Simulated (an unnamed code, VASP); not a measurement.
# SnSeO in VASP and in the unnamed code

```xyz
3
Lattice="3.5345 0.0000 0.0000 -1.7672 3.0609 0.0000 0.0000 0.0000 29.2993" Properties=species:S:1:pos:R:3 pbc="T T T"
Sn    0.0000    0.0000    9.2527
O     0.0000    2.0406   10.1358
Se    1.7672    1.0203    7.6115
```

Change from the starting cell: hydrostatic strain +0.5%.

Alike in both runs: task single point; functional HSE06; k mesh 6 × 6 × 1; occupations fermi-dirac, width 0.02 eV; no spin polarisation.

|  | VASP | unnamed code |
| --- | --- | --- |
| version | VASP 6.6.1 | unnamed code |
| potentials or method | VASP PAW PBE potentials, release 64 (Sn_d, O, Se) | plane waves, PAW |
| plane-wave cutoff (eV) | 520 | 420 |
| valence electrons in the cell | 26 | 36 |

|  | VASP | unnamed code | unnamed code less VASP |
| --- | --- | --- | --- |
| rms of the force components (eV/Å) | 0.073 | 0.067 | -0.0062 |

Atom by atom the forces differ by 0.023 eV/Å (rms over components). VASP's potentials hold 26 valence electrons a cell and the unnamed code's 36, so a difference there can come from the potentials and not from the codes. The unnamed code's warnings: stress exchange threshold loose, stress scf threshold loose.
